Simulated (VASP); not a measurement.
Write the native input for VASP 6.6.1 that does the following.

```yaml
Task: band structure
Functional: TB-mBJ
Potentials_or_basis: VASP PAW PBE potentials, release 64 (As, Al)
Cutoff: 480 eV
k_mesh: 11 × 11 × 11
Occupations: gaussian, width 0.03 eV
Spin: no spin polarisation
Tolerance_level: tight
Purpose: bands
Route: KPOINTS_OPT
Further_INCAR_settings: ALGO = Normal; EDIFF = 1e-07; NBANDS = 26
```

AlAs:

```
As Al
1.0
     0.00000    2.83040    2.83040
     2.83040    0.00000    2.83040
     2.83040    2.83040    0.00000
As Al
1 1
Direct
  0.75000 0.75000 0.75000
  0.00000 0.00000 0.00000
```

One way to write it, as run:

POSCAR

```
AlAs
1.0
    0.0000000000      2.8304000000      2.8304000000
    2.8304000000      0.0000000000      2.8304000000
    2.8304000000      2.8304000000      0.0000000000
As Al
1 1
Direct
    0.7500000000      0.7500000000      0.7500000000
    0.0000000000      0.0000000000      0.0000000000
```

INCAR.step1

```
SYSTEM = AlAs
ISMEAR = 0
SIGMA = 0.03
LWAVE = .TRUE.
LCHARG = .FALSE.
NBANDS = 26
PREC = Accurate
LASPH = .TRUE.
LREAL = .FALSE.
ALGO = Normal
EDIFF = 1E-7
NELM = 120
GGA_COMPAT = .FALSE.
ENCUT = 480
EFERMI = MIDGAP
GGA = PE
```

INCAR.step2

```
SYSTEM = AlAs
METAGGA = MBJ
ISMEAR = 0
SIGMA = 0.03
LWAVE = .FALSE.
LCHARG = .FALSE.
NBANDS = 26
PREC = Accurate
LASPH = .TRUE.
LREAL = .FALSE.
ALGO = Normal
EDIFF = 1E-7
NELM = 120
GGA_COMPAT = .FALSE.
ENCUT = 480
EFERMI = MIDGAP
LMIXTAU = .TRUE.
ISTART = 1
```

KPOINTS

```
Automatic mesh
0
Gamma
  11 11 11
  0 0 0
```

KPOINTS_OPT

```
path GXWKGLUWLK,UX
32
line-mode
reciprocal
 0.0000000000  0.0000000000  0.0000000000  G
 0.5000000000  0.0000000000  0.5000000000  X

 0.5000000000  0.0000000000  0.5000000000  X
 0.5000000000  0.2500000000  0.7500000000  W

 0.5000000000  0.2500000000  0.7500000000  W
 0.3750000000  0.3750000000  0.7500000000  K

 0.3750000000  0.3750000000  0.7500000000  K
 0.0000000000  0.0000000000  0.0000000000  G

 0.0000000000  0.0000000000  0.0000000000  G
 0.5000000000  0.5000000000  0.5000000000  L

 0.5000000000  0.5000000000  0.5000000000  L
 0.6250000000  0.2500000000  0.6250000000  U

 0.6250000000  0.2500000000  0.6250000000  U
 0.5000000000  0.2500000000  0.7500000000  W

 0.5000000000  0.2500000000  0.7500000000  W
 0.5000000000  0.5000000000  0.5000000000  L

 0.5000000000  0.5000000000  0.5000000000  L
 0.3750000000  0.3750000000  0.7500000000  K

 0.6250000000  0.2500000000  0.6250000000  U
 0.5000000000  0.0000000000  0.5000000000  X
```

Potentials or basis: VASP PAW PBE potentials, release 64 (As, Al).

Command:

```bash
$ cat potpaw_PBE.64/As/POTCAR potpaw_PBE.64/Al/POTCAR > POTCAR
$ cp INCAR.step1 INCAR
$ mpirun -np 1 vasp_std > vasp.out
$ cp INCAR.step2 INCAR
$ mpirun -np 1 vasp_std > vasp.out
```

Results of the run:

| Item | Value |
| --- | --- |
| Band gap on the k mesh | 2.20 eV (least direct gap 2.96 eV) |
| Band gap along the path | 2.16 eV (least direct gap 2.96 eV) |

It took 2.7 min on 1 thread of Intel(R) Xeon(R) 6975P-C (Granite Rapids), on a shared host, peak memory 0.23 GiB.
